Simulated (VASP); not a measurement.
# Be2CdS4 (P1) in VASP: single point with r2SCAN

Aim: the single point of Be2CdS4 with r2SCAN.

All numbers are computed with VASP 6.6.1; they aren't measurements. Logs are shortened: lines on timing, memory, paths and dates and some standing lists are left out, and cuts for length are marked.

## Step 1: The cell of the first run

The typed cell holds 7 atoms: a = 5.243 Å, b = 5.463 Å, c = 6.250 Å, α = 62.69°, β = 65.55°, γ = 88.91°.

## Step 2: Single point, r2SCAN

POSCAR

```
Be2CdS4
1.0
    0.0509962900      5.2422132900      0.0462563700
    5.4627396700      0.0509962900     -0.0474250100
    2.8008494600      2.6037067800     -4.9437168100
S Cd Be
4 1 2
Direct
    0.3480360000      0.3774200000      0.7326880000
    0.6272210000      0.1361250000      0.2742490000
    0.8868460000      0.8669980000      0.7429320000
    0.0688960000      0.6259900000      0.2851720000
    0.4797910000      0.4888070000      0.0160680000
    0.7225060000      0.2111100000      0.5250450000
    0.9812280000      0.0063910000      0.0021280000
```

INCAR.step1

```
SYSTEM = Be2CdS4
PREC     = Accurate       ! precision mode
ENCUT    = 660            ! plane-wave cutoff, eV
ISMEAR   = 1              ! smearing method
SIGMA    = 0.0181         ! smearing width, eV
LREAL    = .FALSE.        ! projectors in reciprocal space
LASPH    = .TRUE.         ! aspherical terms in the spheres
NELM     = 120            ! most SCF steps
NBANDS   = 29             ! bands
GGA      = PE             ! functional
ALGO     = Normal         ! electronic algorithm
EDIFF    = 1E-5           ! SCF threshold, eV
LWAVE    = .TRUE.         ! write WAVECAR
LCHARG   = .FALSE.        ! write CHGCAR
GGA_COMPAT= .FALSE.
```

INCAR.step2

```
SYSTEM = Be2CdS4
PREC     = Accurate       ! precision mode
ENCUT    = 660            ! plane-wave cutoff, eV
EDIFF    = 1E-6           ! SCF threshold, eV
ISMEAR   = 1              ! smearing method
SIGMA    = 0.0181         ! smearing width, eV
LREAL    = .FALSE.        ! projectors in reciprocal space
LASPH    = .TRUE.         ! aspherical terms in the spheres
NELM     = 120            ! most SCF steps
ALGO     = Normal         ! electronic algorithm
ISIF     = 2              ! what is computed and relaxed
LWAVE    = .FALSE.        ! write WAVECAR
LCHARG   = .FALSE.        ! write CHGCAR
METAGGA  = R2SCAN         ! meta-GGA
LMIXTAU  = .TRUE.       
NBANDS   = 29             ! bands
ISTART   = 1            
GGA_COMPAT= .FALSE.
```

KPOINTS

```
Automatic mesh
0
Gamma
  4 4 4
  0 0 0.5
```

Potentials or basis: VASP PAW PBE potentials, release 64 (S, Cd, Be).

On the command line:

```bash
$ cat potpaw_PBE.64/S/POTCAR potpaw_PBE.64/Cd/POTCAR potpaw_PBE.64/Be/POTCAR > POTCAR
$ cp INCAR.step1 INCAR
$ mpirun -np 1 vasp_std > vasp.out
$ cp INCAR.step2 INCAR
$ mpirun -np 1 vasp_std > vasp.out
```

OUTCAR:

```text
SYSTEM = Be2CdS4
   PREC = Accurate
   ENCUT = 660
   EDIFF = 1E-6
   ISMEAR = 1
   LREAL = .FALSE.
   LASPH = .TRUE.
   NELM = 120
   ISIF = 2
   METAGGA = R2SCAN
   ISTART = 1

 ion  position               nearest neighbor table
   1  0.348  0.377  0.733-   7 2.23   6 2.30   5 2.45
   2  0.627  0.136  0.274-   6 2.03   5 2.24   7 2.30
   3  0.887  0.867  0.743-   6 2.17   7 2.29   5 2.38
   4  0.069  0.626  0.285-   7 2.22   6 2.34   5 2.48
   5  0.480  0.489  0.016-   2 2.24   3 2.38   1 2.45   4 2.48
   6  0.723  0.211  0.525-   2 2.03   3 2.17   1 2.30   4 2.34
   7  0.981  0.006  0.002-   4 2.22   1 2.23   3 2.29   2 2.30

  LATTYP: Found a triclinic cell.
 ALAT       =     5.4631835458
 B/A-ratio  =     1.3727585204
 C/A-ratio  =     1.1434278158
 COS(alpha) =     0.0054778462
 COS(beta)  =     0.4314024551
 COS(gamma) =     0.7151896892

  Lattice vectors:

 A1 = (  -5.4627396700,  -0.0509962900,   0.0474250100)
 A2 = (  -5.4117433800,   5.1912170000,   0.0936813800)
 A3 = (  -2.7128865000,  -2.6895028000,  -4.9425481700)

Analysis of symmetry for initial positions (statically):
=====================================================================
 Subroutine PRICEL returns:
 Original cell was already a primitive cell.

 Routine SETGRP: Setting up the symmetry group for a
 triclinic supercell.

 Subroutine GETGRP returns: Found  1 space group operations
 (whereof  1 operations were pure point group operations)
 out of a pool of  2 trial point group operations.

The static configuration has the point symmetry C_1 .

Analysis of symmetry for dynamics (positions and initial velocities):
=====================================================================
 Subroutine PRICEL returns:
 Original cell was already a primitive cell.

 Routine SETGRP: Setting up the symmetry group for a
 triclinic supercell.

 Subroutine GETGRP returns: Found  1 space group operations
 (whereof  1 operations were pure point group operations)
 out of a pool of  2 trial point group operations.

The dynamic configuration has the point symmetry C_1 .

 Subroutine INISYM returns: Found  1 space group operations
 (whereof  1 operations are pure point group operations),
 and found     1 'primitive' translations

----------------------------------------------------------------------------------------

                                     Primitive cell

  volume of cell :     141.5209

  direct lattice vectors                    reciprocal lattice vectors
     0.050996290  5.242213290  0.046256370    -0.000908915  0.189890042  0.099494424
     5.462739670  0.050996290 -0.047425010     0.183976062 -0.002696905  0.102810765
     2.800849460  2.603706780 -4.943716810    -0.001773384  0.001802596 -0.202332291

  length of vectors
     5.242665396  5.463183546  6.250150605     0.214378624  0.210771246  0.202348092

  position of ions in fractional coordinates (direct lattice)
     0.348036000  0.377420000  0.732688000
     0.627221000  0.136125000  0.274249000
     0.886846000  0.866998000  0.742932000
     0.068896000  0.625990000  0.285172000
     0.479791000  0.488807000  0.016068000
     0.722506000  0.211110000  0.525045000
     0.981228000  0.006391000  0.002128000

  ion indices of the primitive-cell ions
   primitive index   ion index
                 1           1
                 2           2
                 3           3
                 4           4
                 5           5
                 6           6
                 7           7

----------------------------------------------------------------------------------------

 KPOINTS: Automatic mesh

Automatic generation of k-mesh.
 Grid dimensions read from file:
 generate k-points for:    4    4    4

 Generating k-lattice:

  Cartesian coordinates                     Fractional coordinates (reciprocal lattice)
    -0.000227229  0.047472510  0.024873606     0.250000000  0.000000000  0.000000000
     0.045994016 -0.000674226  0.025702691     0.000000000  0.250000000 -0.000000000
    -0.000443346  0.000450649 -0.050583073     0.000000000  0.000000000  0.250000000

  Length of vectors
     0.053594656  0.052692811  0.050587023

  Shift w.r.t. Gamma in fractional coordinates (k-lattice)
     0.000000000  0.000000000  0.500000000

 Subroutine IBZKPT returns following result:
 ===========================================

 Found     32 irreducible k-points:

 Following reciprocal coordinates:
            Coordinates               Weight
  0.000000 -0.000000  0.125000      2.000000
  0.250000 -0.000000  0.125000      2.000000
  0.500000 -0.000000  0.125000      2.000000
 -0.250000 -0.000000  0.125000      2.000000
 -0.000000  0.250000  0.125000      2.000000
  0.250000  0.250000  0.125000      2.000000
[... 16 lines left out ...]
  0.500000  0.250000  0.375000      2.000000
 -0.250000  0.250000  0.375000      2.000000
 [... further k-points ...]
   k-points           NKPTS =     32   k-points in BZ     NKDIM =     32   number of bands    NBANDS=     29
   number of dos      NEDOS =    301   number of ions     NIONS =      7
   total plane-waves  NPLWV = 124416
   dimension x,y,z NGX =    48 NGY =   48 NGZ =   54
   dimension x,y,z NGXF=    96 NGYF=   96 NGZF=  108
   ions per type =               4   1   2
   NGX,Y,Z   is equivalent  to a cutoff of  15.22, 14.61, 14.36 a.u.
   NGXF,Y,Z  is equivalent  to a cutoff of  30.44, 29.21, 28.73 a.u.
 SYSTEM =  Be2CdS4
   PREC   = accura    normal or accurate (medium, high low for compatibility)
   ISTART =      1    job   : 0-new  1-cont  2-samecut
   ICHARG =      0    charge: 1-file 2-atom 10-const
   ISPIN  =      1    spin polarized calculation?
   LNONCOLLINEAR =      F non collinear calculations
   LSORBIT =      F    spin-orbit coupling
   LASPH  =      T    aspherical Exc in radial PAW
   ENCUT  =  660.0 eV  48.51 Ry    6.96 a.u.  10.98 11.44 13.09*2*pi/ulx,y,z
   NELM   =    120;   NELMIN=  2; NELMDL=  0     # of ELM steps
   EDIFF  = 0.1E-05   stopping-criterion for ELM
   LREAL  =      F    real-space projection
   EDIFFG = 0.1E-04   stopping-criterion for IOM
   NSW    =      0    number of steps for IOM
   IBRION =     -1    ionic relax: 0-MD 1-quasi-New 2-CG
   NFREE  =      0    steps in history (QN), initial steepest desc. (CG)
   ISIF   =      2    stress and relaxation
   ISYM   =      2    0-nonsym 1-usesym 2-fastsym
   POTIM  = 0.5000    time-step for ionic-motion
   TEBEG  =    0.0;   TEEND  =   0.0 temperature during run
   PSTRESS=    0.0 pullay stress
   NELECT =      40.0000    total number of electrons
   NUPDOWN=      -1.0000    fix difference up-down
   EMIN   =  10.00;   EMAX   =-10.00  energy-range for DOS
   EFERMI =   0.00;   METHOD = LEGACY
   ISMEAR =     1;   SIGMA  =   0.02  broadening in eV -4-tet -1-fermi 0-gaus
   EFERMI_NEDOS =   21; number of points for ismear=-14 and -15
   IALGO  =     38    algorithm
   IMIX   =      4    mixing-type and parameters
     AMIX     =   0.40;   BMIX     =  1.00
     AMIX_MAG =   1.60;   BMIX_MAG =  1.00
  volume/ion in A,a.u.               =      20.22       136.43
  Fermi-wavevector in a.u.,A,eV,Ry     =   1.074372  2.030269 15.704865  1.154275
  Thomas-Fermi vector in A             =   2.210198
   LORBIT       =      0    0 simple, 1 ext, 2 COOP (PROOUT), +10 PAW based schemes
   METAGGA = R2SCAN    functional components
   LHFCALC =     F    Hartree Fock is set to
   AEXX    =    0.0000 exact exchange contribution
   IVDW    =     0    specifies the selected vdW correction
   LEPSILON=     F    determine dielectric tensor
   LRPA    =     F    only Hartree local field effects (RPA)
 non-spin polarized calculation
 Methfessel and Paxton  Order N= 1 SIGMA  =   0.02
  energy-cutoff  :      660.00
  volume of cell :      141.52
 maximum number of plane-waves:      5475
 NGX is ok and might be reduce to    48

 number of electron      40.0000000 magnetization

 Free energy of the ion-electron system (eV)
  ---------------------------------------------------
  ext. energy  EPLUGINS =         0.00000000
  ---------------------------------------------------
  free energy    TOTEN  =       -63.24676225 eV

  energy without entropy =      -63.24652307  energy(sigma->0) =      -63.24668252

 E-fermi :   1.6299     XC(G=0):  -9.5638

 val. band max:        1.6291879718   @ k =  -0.2500   0.2500   0.1250
 cond. band min:       1.6304863012   @ k =   0.2500   0.2500   0.1250
 fundamental gap:      0.0012983294
 Fermi energy:         1.6299204682

 k-point     1 :       0.0000   -0.0000    0.1250
  band No.  band energies     occupation
      1     -11.6078      2.00000
      2     -10.5351      2.00000
      3     -10.2003      2.00000
      4     -10.0151      2.00000
      5      -6.1901      2.00000
      6      -6.1238      2.00000
[... 21 lines left out ...]
     28       9.3521      0.00000
     29       9.6104      0.00000

 k-point     2 :       0.2500   -0.0000    0.1250
  band No.  band energies     occupation
      1     -11.5067      2.00000
      2     -10.5779      2.00000
      3     -10.2523      2.00000
      4     -10.0360      2.00000
      5      -6.1556      2.00000
      6      -6.1054      2.00000
[... 21 lines left out ...]
     28       9.2891      0.00000
     29       9.9470      0.00000

 k-point     3 :       0.5000   -0.0000    0.1250
  band No.  band energies     occupation
      1     -11.2134      2.00000
      2     -10.7073      2.00000
      3     -10.3443      2.00000
      4     -10.1630      2.00000
      5      -6.2312      2.00000
      6      -6.1406      2.00000
[... 638 lines left out ...]
      5      -6.2303      2.00000
      6      -6.1242      2.00000
[... 21 lines left out ...]
     28       9.3117      0.00000
     29       9.8910      0.00000

 k-point    24 :      -0.2500    0.2500    0.3750
  band No.  band energies     occupation
      1     -11.1780      2.00000
      2     -10.6809      2.00000
      3     -10.3648      2.00000
      4     -10.2197      2.00000
      5      -6.2486      2.00000
      6      -6.1747      2.00000
[... 21 lines left out ...]
     28       9.6132      0.00000
     29       9.8319      0.00000

 [... further k-points ...]

------------------------ aborting loop because EDIFF is reached ----------------------------------------

  FORCE on cell =-STRESS in cart. coord.  units (eV):
  Direction    XX          YY          ZZ          XY          YZ          ZX
  --------------------------------------------------------------------------------------
  -------------------------------------------------------------------------------------
  Total       -3.0573873     -0.6941824     -1.2795467     -0.7746976     -1.5746217      2.0647333
  in kB      -34.6130999     -7.8589339    -14.4859234     -8.7704575    -17.8265073     23.3751276
  external PRESSURE =     -18.9859857 kB  Pullay stress =       0.0000000 kB

 VOLUME and BASIS-vectors are now :
 -----------------------------------------------------------------------------
  energy-cutoff  :      660.00
  volume of cell :      141.52
      direct lattice vectors                 reciprocal lattice vectors
     0.050996290  5.242213290  0.046256370    -0.000908915  0.189890042  0.099494424
     5.462739670  0.050996290 -0.047425010     0.183976062 -0.002696905  0.102810765
     2.800849460  2.603706780 -4.943716810    -0.001773384  0.001802596 -0.202332291

 POSITION                                       TOTAL-FORCE (eV/Angst)
 -----------------------------------------------------------------------------------
      4.13164      3.75143     -3.62400        -1.582833     -0.367639      0.007711
      1.54373      4.00903     -1.33325        -2.276120      2.047715     -0.897741
      6.86225      6.62763     -3.67294         2.145561      0.634612      0.540962
      4.22186      1.13559     -1.43631        -0.003743     -0.951467     -0.063735
      2.73970      2.58193     -0.08042         0.891020     -1.857254      0.695654
      2.66066      5.16536     -2.57227         0.834991      0.310871     -0.195581
      0.09091      5.14967      0.03456        -0.008874      0.183161     -0.087271
 -----------------------------------------------------------------------------------
    total drift:                               -0.000251     -0.000058     -0.000054

  FREE ENERGIE OF THE ION-ELECTRON SYSTEM (eV)
  ---------------------------------------------------
  free  energy   TOTEN  =       -63.2467622483 eV

  energy  without entropy=      -63.2465230746  energy(sigma->0) =      -63.24668252
```

It took 17 min on 1 thread of Oxide Virtual Turin-like, shared host; peak memory 0.42 GiB.

Results:

| Quantity | Value |
| --- | --- |
| Free energy | -63.2468 eV |
| Pressure | -1.9 GPa |
| Largest force | 3.191 eV/Å |
| Band gap on the k mesh | zero (bands 20 and 21 overlap by 0.49 eV) |

Forces on the atoms (eV/Å):
```
S   -1.583 -0.368  0.008
S   -2.276  2.048 -0.898
S    2.146  0.635  0.541
S   -0.004 -0.951 -0.064
Cd   0.891 -1.857  0.696
Be   0.835  0.311 -0.196
Be  -0.009  0.183 -0.087
```

Levels at points of the mesh, in eV from the Fermi level:
| k point | band 16 | band 17 | band 18 | band 19 | band 20 | band 21 | band 22 | band 23 | band 24 | band 25 |
| --- | --- | --- | --- | --- | --- | --- | --- | --- | --- | --- |
| (0.00, 0.00, 0.12) | -1.86 | -1.57 | -1.25 | 0.16 | 0.25 | 0.32 | 4.47 | 4.92 | 6.00 | 6.30 |

Caveat: semilocal functionals underestimate gaps, and a narrow one can read as zero; the PAW data sets were made with another functional, which shifts forces and pressure a little.
